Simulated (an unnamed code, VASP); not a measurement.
Two plane-wave programs on Hg

```xyz
2
Lattice="0.0000 3.1464 3.1464 3.1464 0.0000 3.1464 3.1464 3.1464 0.0000" Properties=species:S:1:pos:R:3 pbc="T T T"
Hg    0.7866    0.7866    0.7866
Hg    5.5062    5.5062    5.5062
```

Alike in both runs: task relaxation of cell and atoms; functional r2SCAN; k mesh 9 × 9 × 9; occupations fermi-dirac, width 0.1 eV; no spin polarisation.

|  | VASP | unnamed code |
| --- | --- | --- |
| version | VASP 6.6.1 | unnamed code |
| potentials or method | VASP PAW PBE potentials, release 64 (Hg), cutoff 600 eV | plane waves (500 eV) with PAW, scalar-relativistic |
| valence electrons in the cell | 24 | 40 |

The unnamed code gave:

- relaxed volume (Å³/atom): 38.19
- relaxed cell length with the largest relative difference (Å): 4.763

Question: Estimate VASP's values.

Answer: Relaxed volume (Å³/atom): 38.99; relaxed cell length with the largest relative difference (Å): 4.796.

VASP's potentials were made for PBE, not for r2SCAN. VASP's potentials hold 24 valence electrons a cell and the unnamed code's 40, so a difference there can come from the potentials and not from the codes.

Spin-orbit coupling is off throughout. Noted on VASP's run: the volume moved by over 15 %.

How long it took:

- unnamed code: 50 s of wall time on 1 thread of an Intel Xeon Platinum 8259CL (Skylake/Cascade Lake), started by `dft run input.yaml --threads 1 --pin off --max-ram 3584MiB --backend cpu --events-out ev --progress --plain --runs-dir out`.

Each run was timed once on a host shared with other jobs, which can slow it. The unnamed code's time covers its whole relaxation, of 6 steps. The unnamed code was a development build. These times show the scale of the cost.
